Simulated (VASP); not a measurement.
Runs of VASP 6.6.1 on TiO. The structure is that of space group P-6m2 (No. 187), or close to it. The cells are those of the table. 

| level | cell | k mesh | smearing | gap on the mesh (eV) | pressure (GPa) |
| --- | --- | --- | --- | --- | --- |
| PBEsol | a = 3.031, b = 3.031, c = 3.238 Å, angles 90.0, 90.0, 120.0°, 2 atoms | 6 × 6 × 4 | gaussian 0.1 eV | - | -40.2 |
| PBEsol | a = 3.031, b = 3.031, c = 3.238 Å, angles 90.0, 90.0, 120.0°, 2 atoms | 3 × 3 × 2 | gaussian 0.1 eV | 0.07 | -40.0 |
| PBEsol | a = 3.031, b = 3.031, c = 3.238 Å, angles 90.0, 90.0, 120.0°, 2 atoms | 12 × 12 × 8 | gaussian 0.1 eV | - | -40.3 |
| PBEsol | a = 3.031, b = 3.031, c = 3.238 Å, angles 90.0, 90.0, 120.0°, 2 atoms | 9 × 9 × 7 | gaussian 0.2 eV | - | -40.3 |
| r2SCAN | a = 2.803, b = 2.803, c = 2.819 Å, angles 90.0, 90.0, 120.0°, 2 atoms | 18 × 18 × 14 | gaussian 0.1 eV | (b) | 1.8 |
| PBEsol | a = 3.031, b = 3.031, c = 3.238 Å, angles 90.0, 90.0, 120.0°, 2 atoms | 3 × 3 × 4 | gaussian 0.1 eV | 0.05 | (a) |
| PBEsol | a = 3.031, b = 3.031, c = 3.238 Å, angles 90.0, 90.0, 120.0°, 2 atoms | 9 × 9 × 7 | gaussian 0.05 eV | 0.13 | -40.3 |
| PBEsol | a = 3.031, b = 3.031, c = 3.238 Å, angles 90.0, 90.0, 120.0°, 2 atoms | 9 × 9 × 7 | gaussian 0.4 eV | - | -40.0 |
| PBEsol | a = 3.031, b = 3.031, c = 3.238 Å, angles 90.0, 90.0, 120.0°, 2 atoms | 1 × 1 × 1 | gaussian 0.1 eV | 2.74 | -12.2 |
| PBEsol | a = 3.031, b = 3.031, c = 3.238 Å, angles 90.0, 90.0, 120.0°, 2 atoms | 12 × 12 × 10 | gaussian 0.1 eV | - | -40.3 |
| PBEsol | a = 3.031, b = 3.031, c = 3.238 Å, angles 90.0, 90.0, 120.0°, 2 atoms | 6 × 6 × 6 | gaussian 0.1 eV | - | -40.3 |
| PBEsol | a = 3.031, b = 3.031, c = 3.238 Å, angles 90.0, 90.0, 120.0°, 2 atoms | 18 × 18 × 14 | gaussian 0.1 eV | - | -40.3 |

Alike in all rows: task single point; potentials or basis VASP PAW PBE potentials, release 64 (Ti_sv, O); no spin polarisation; cutoff (eV) 520.

Question: Fill in the values left out.

Answer: (a) -40.1; (b) none.

Caveats: some runs use coarse meshes; the PAW data sets were made with another functional, which shifts forces and pressure a little; semilocal functionals often make such compounds metallic where correlation or magnetic order opens a gap, which also shifts bond lengths (some runs).

A k mesh can miss the band edges.

Wall time of the runs with 2 atoms in the input: PBEsol single point (11 runs), 2 to 50 s each; r2SCAN single point, 3.3 min. They ran on one MPI rank of Intel Xeon 6975P-C (Granite Rapids) or Intel Xeon Platinum 8488C (Sapphire Rapids). Launch command of the longest: `mpirun -np 1 vasp_std > vasp.out`. Each time covers all that its run computed. The hosts were shared with other jobs, which can slow a run.
